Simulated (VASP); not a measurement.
Here is a VASP 6.6.1 calculation.

Contents of INCAR:

```
PREC     = Accurate       # precision mode
ENCUT    = 520            # plane-wave cutoff, eV
EDIFF    = 1E-6           # SCF threshold, eV
ISMEAR   = 0              # smearing method
SIGMA    = 0.02           # smearing width, eV
LREAL    = F              # projectors in reciprocal space
LASPH    = T              # aspherical terms in the spheres
NELM     = 120            # most SCF steps
ALGO     = Normal         # electronic algorithm
ISIF     = 2              # what is computed and relaxed
LWAVE    = F              # write WAVECAR
LCHARG   = F              # write CHGCAR
LDIPOL   = T            
IDIPOL   = 3            
DIPOL    = 0.5 0.5 0.500
NBANDS   = 16             # bands
GGA_COMPAT= F            
NELMDL   = -8
```

File KPOINTS:

```
Automatic mesh
0
Gamma
  12 12 1
```

File POSCAR:

```
GaN
1.0
    2.9780000000      0.0000000000      0.0000000000
   -1.4890000000      2.5790236525      0.0000000000
    0.0000000000      0.0000000000     28.0000000000
Ga N
1 1
Direct
    0.3333333333      0.6666666667      0.5101964286
    0.6666666667      0.3333333333      0.4898035714
```

Potentials or basis: VASP PAW LDA potentials, release 64 (Ga_d, N).

The run is started by

```console
$ cat potpaw_LDA.64/Ga_d/POTCAR potpaw_LDA.64/N/POTCAR > POTCAR
$ mpirun -np 1 vasp_std > vasp.out
```

Estimate the largest force.

2.098 eV/Å.

What does it give for the band gap on the k mesh?

1.05 eV.

Forces in eV/Å, atoms in the order of the input:
```
Ga   0.000  0.000 -2.098
N    0.000  0.000  2.098
```

Timing: the LDA single point behind this (2 atoms in its input) took 2.5 min of wall time on one MPI rank of Intel Xeon (Emerald Rapids). The host was shared with other jobs.
